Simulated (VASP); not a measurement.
# TmInF4 in VASP: a series of runs, part 2 of 2

VASP 6.6.1. Earlier steps stand in the parts before.

### Step 3. Single point, PBE

INCAR

```
  PREC = Accurate
  ENCUT = 600
  EDIFF = 1E-6
  ISMEAR = 0
  SIGMA = 0.15
  LREAL = False
  LASPH = True
  NELM = 200
  ALGO = Normal
  ISIF = 2
  LWAVE = False
  LCHARG = True
  GGA = PE
  LELF = True
  LVHAR = True
  NBANDS = 41
  GGA_COMPAT = False
  LMAXMIX = 6
```

KPOINTS

```
regular mesh
0
Gamma
  3 3 2
```

POSCAR

```
TmInF4
1.0
    3.8014688838      0.0000000000      0.0000000000
    0.0000000000      3.8014688838      0.0000000000
    0.0000000000      0.0000000000      6.6161702224
Tm In F
1 1 4
Direct
    0.5000000000      0.5000000000      0.5000000000
    0.0000000000      0.0000000000      0.0000000000
    0.5000000000      0.0000000000      0.6883474827
    0.0000000000      0.5000000000      0.3116525173
    0.5000000000      0.0000000000      0.3116525173
    0.0000000000      0.5000000000      0.6883474827
```

Potentials or basis: VASP PAW PBE potentials, release 64 (Tm, In_d, F).

Run with:

```console
$ cat potpaw_PBE.64/Tm/POTCAR potpaw_PBE.64/In_d/POTCAR potpaw_PBE.64/F/POTCAR > POTCAR
$ mpirun -np 1 vasp_std > vasp.out
```

OUTCAR:

```text
PREC = Accurate
   ENCUT = 600
   EDIFF = 1E-6
   ISMEAR = 0
   LREAL = False
   LASPH = True
   NELM = 200
   ISIF = 2
   GGA = PE

 ion  position               nearest neighbor table
   1  0.500  0.500  0.500-   3 2.27   4 2.27   5 2.27   6 2.27   3 2.27   5 2.27   4 2.27   6 2.27

   2  0.000  0.000  0.000-   3 2.80   4 2.80   5 2.80   6 2.80   4 2.80   6 2.80   3 2.80   5 2.80

   3  0.500  0.000  0.688-   1 2.27   1 2.27   2 2.80   2 2.80
   4  0.000  0.500  0.312-   1 2.27   1 2.27   2 2.80   2 2.80
   5  0.500  0.000  0.312-   1 2.27   1 2.27   2 2.80   2 2.80
   6  0.000  0.500  0.688-   1 2.27   1 2.27   2 2.80   2 2.80

  LATTYP: Found a simple tetragonal cell.
 ALAT       =     3.8014688838
 C/A-ratio  =     1.7404246686

  Lattice vectors:

 A1 = (   3.8014688838,   0.0000000000,   0.0000000000)
 A2 = (   0.0000000000,   3.8014688838,   0.0000000000)
 A3 = (   0.0000000000,   0.0000000000,   6.6161702224)

Analysis of symmetry for initial positions (statically):
=====================================================================
 Subroutine PRICEL returns:
 Original cell was already a primitive cell.

 Routine SETGRP: Setting up the symmetry group for a
 simple tetragonal supercell.

 Subroutine GETGRP returns: Found 16 space group operations
 (whereof 16 operations were pure point group operations)
 out of a pool of 16 trial point group operations.

The static configuration has the point symmetry D_4h.

Analysis of symmetry for dynamics (positions and initial velocities):
=====================================================================
 Subroutine PRICEL returns:
 Original cell was already a primitive cell.

 Routine SETGRP: Setting up the symmetry group for a
 simple tetragonal supercell.

 Subroutine GETGRP returns: Found 16 space group operations
 (whereof 16 operations were pure point group operations)
 out of a pool of 16 trial point group operations.

The dynamic configuration has the point symmetry D_4h.

 Subroutine INISYM returns: Found 16 space group operations
 (whereof 16 operations are pure point group operations),
 and found     1 'primitive' translations

----------------------------------------------------------------------------------------

                                     Primitive cell

  volume of cell :      95.6114

  direct lattice vectors                    reciprocal lattice vectors
     3.801468884  0.000000000  0.000000000     0.263056211  0.000000000  0.000000000
     0.000000000  3.801468884  0.000000000     0.000000000  0.263056211  0.000000000
     0.000000000  0.000000000  6.616170222     0.000000000  0.000000000  0.151144842

  length of vectors
     3.801468884  3.801468884  6.616170222     0.263056211  0.263056211  0.151144842

  position of ions in fractional coordinates (direct lattice)
     0.500000000  0.500000000  0.500000000
     0.000000000  0.000000000  0.000000000
     0.500000000  0.000000000  0.688347483
     0.000000000  0.500000000  0.311652517
     0.500000000  0.000000000  0.311652517
     0.000000000  0.500000000  0.688347483

  ion indices of the primitive-cell ions
   primitive index   ion index
                 1           1
                 2           2
                 3           3
                 4           4
                 5           5
                 6           6
[... 28 lines left out ...]
            Coordinates               Weight
  0.000000  0.000000  0.000000      1.000000
  0.333333  0.000000  0.000000      4.000000
  0.333333  0.333333  0.000000      4.000000
  0.000000  0.000000  0.500000      1.000000
  0.333333  0.000000  0.500000      4.000000
  0.333333  0.333333  0.500000      4.000000
   k-points           NKPTS =      6   k-points in BZ     NKDIM =      6   number of bands    NBANDS=     41
   number of dos      NEDOS =    301   number of ions     NIONS =      6
   total plane-waves  NPLWV =  48600
   dimension x,y,z NGX =    30 NGY =   30 NGZ =   54
   dimension x,y,z NGXF=    60 NGYF=   60 NGZF=  108
   ions per type =               1   1   4
   NGX,Y,Z   is equivalent  to a cutoff of  13.12, 13.12, 13.57 a.u.
   NGXF,Y,Z  is equivalent  to a cutoff of  26.24, 26.24, 27.14 a.u.
 SYSTEM =  unknown system
   PREC   = accura    normal or accurate (medium, high low for compatibility)
   ISTART =      0    job   : 0-new  1-cont  2-samecut
   ICHARG =      2    charge: 1-file 2-atom 10-const
   ISPIN  =      1    spin polarized calculation?
   LNONCOLLINEAR =      F non collinear calculations
   LSORBIT =      F    spin-orbit coupling
   LASPH  =      T    aspherical Exc in radial PAW
   ENCUT  =  600.0 eV  44.10 Ry    6.64 a.u.   7.59  7.59 13.21*2*pi/ulx,y,z
   NELM   =    200;   NELMIN=  2; NELMDL= -5     # of ELM steps
   EDIFF  = 0.1E-05   stopping-criterion for ELM
   LREAL  =      F    real-space projection
   EDIFFG = 0.1E-04   stopping-criterion for IOM
   NSW    =      0    number of steps for IOM
   IBRION =     -1    ionic relax: 0-MD 1-quasi-New 2-CG
   NFREE  =      0    steps in history (QN), initial steepest desc. (CG)
   ISIF   =      2    stress and relaxation
   ISYM   =      2    0-nonsym 1-usesym 2-fastsym
   POTIM  = 0.5000    time-step for ionic-motion
   TEBEG  =    0.0;   TEEND  =   0.0 temperature during run
   PSTRESS=    0.0 pullay stress
   NELECT =      64.0000    total number of electrons
   NUPDOWN=      -1.0000    fix difference up-down
   EMIN   =  10.00;   EMAX   =-10.00  energy-range for DOS
   EFERMI =   0.00;   METHOD = LEGACY
   ISMEAR =     0;   SIGMA  =   0.15  broadening in eV -4-tet -1-fermi 0-gaus
   EFERMI_NEDOS =   21; number of points for ismear=-14 and -15
   IALGO  =     38    algorithm
   IMIX   =      4    mixing-type and parameters
     AMIX     =   0.40;   BMIX     =  1.00
     AMIX_MAG =   1.60;   BMIX_MAG =  1.00
  volume/ion in A,a.u.               =      15.94       107.54
  Fermi-wavevector in a.u.,A,eV,Ry     =   1.432072  2.706224 27.903254  2.050831
  Thomas-Fermi vector in A             =   2.551740
   LORBIT       =      0    0 simple, 1 ext, 2 COOP (PROOUT), +10 PAW based schemes
   GGA     = PE    functional components
   LHFCALC =     F    Hartree Fock is set to
   AEXX    =    0.0000 exact exchange contribution
   IVDW    =     0    specifies the selected vdW correction
   LEPSILON=     F    determine dielectric tensor
   LRPA    =     F    only Hartree local field effects (RPA)
 non-spin polarized calculation
 Gauss-broadening in eV      SIGMA  =   0.15
  energy-cutoff  :      600.00
  volume of cell :       95.61
 maximum number of plane-waves:      3209
 NGX is ok and might be reduce to    30

 number of electron      64.0000045 magnetization

 Free energy of the ion-electron system (eV)
  ---------------------------------------------------
  ext. energy  EPLUGINS =         0.00000000
  ---------------------------------------------------
  free energy    TOTEN  =       -31.23965592 eV

  energy without entropy =      -30.98330974  energy(sigma->0) =      -31.11148283

 E-fermi :   1.4716     XC(G=0):  -9.6884

 val. band max:        1.4689789306   @ k =   0.3333   0.3333   0.5000
 cond. band min:       1.4793780074   @ k =   0.3333   0.3333   0.5000
 fundamental gap:      0.0103990768
 Fermi energy:         1.4716068290

 k-point     1 :       0.0000    0.0000    0.0000
  band No.  band energies     occupation
      1     -47.4626      2.00000
      2     -22.0272      2.00000
      3     -20.9401      2.00000
      4     -20.5492      2.00000
      5     -20.5492      2.00000
      6     -20.3798      2.00000
[... 253 lines left out ...]
     40      10.4996      0.00000
     41      10.7109      0.00000

------------------------ aborting loop because EDIFF is reached ----------------------------------------

  FORCE on cell =-STRESS in cart. coord.  units (eV):
  Direction    XX          YY          ZZ          XY          YZ          ZX
  --------------------------------------------------------------------------------------
  -------------------------------------------------------------------------------------
  Total        1.9922091      1.9922091      0.3950237      0.0000000      0.0000000     -0.0000000
  in kB       33.3838134     33.3838134      6.6194853      0.0000000      0.0000000     -0.0000000
  external PRESSURE =      24.4623707 kB  Pullay stress =       0.0000000 kB

 VOLUME and BASIS-vectors are now :
 -----------------------------------------------------------------------------
  energy-cutoff  :      600.00
  volume of cell :       95.61
      direct lattice vectors                 reciprocal lattice vectors
     3.801468884  0.000000000  0.000000000     0.263056211  0.000000000  0.000000000
     0.000000000  3.801468884  0.000000000     0.000000000  0.263056211  0.000000000
     0.000000000  0.000000000  6.616170222     0.000000000  0.000000000  0.151144842

 POSITION                                       TOTAL-FORCE (eV/Angst)
 -----------------------------------------------------------------------------------
      1.90073      1.90073      3.30809        -0.000000      0.000000     -0.000000
      0.00000      0.00000      0.00000        -0.000000      0.000000     -0.000000
      1.90073      0.00000      4.55422        -0.000000      0.000000      0.637082
      0.00000      1.90073      2.06195         0.000000      0.000000     -0.637082
      1.90073      0.00000      2.06195         0.000000      0.000000     -0.637082
      0.00000      1.90073      4.55422        -0.000000     -0.000000      0.637082
 -----------------------------------------------------------------------------------
    total drift:                                0.000000      0.000000      0.000000

  FREE ENERGIE OF THE ION-ELECTRON SYSTEM (eV)
  ---------------------------------------------------
  free  energy   TOTEN  =       -31.2396559247 eV

  energy  without entropy=      -30.9833097384  energy(sigma->0) =      -31.11148283
```

Run time: 1.7 min. Hardware: 1 thread of Intel Xeon 8481C, shared host; peak memory 0.24 GiB.

What came out:

```
Free energy            : -31.2397 eV
Pressure               : 2.4 GPa
Largest force          : 0.637 eV/Å
Band gap on the k mesh : zero (bands 32 and 33 overlap by 0.07 eV)
```

Forces on the atoms (eV/Å):
```
Tm   0.000  0.000  0.000
In   0.000  0.000  0.000
F    0.000  0.000  0.637
F    0.000  0.000 -0.637
F    0.000  0.000 -0.637
F    0.000  0.000  0.637
```

Stress tensor (GPa, compression positive):
```
3.34 0.00 0.00
0.00 3.34 0.00
0.00 0.00 0.66
```

Caveat: the k points lie up to 0.55 Å⁻¹ apart; spin-orbit coupling is left out, which moves the levels of the heavy elements; the run has no spin polarisation; semilocal functionals describe open f shells poorly, which spoils levels, moments and volumes. Spin polarisation is off, so any magnetic state and its effect on volume and gap are missing.
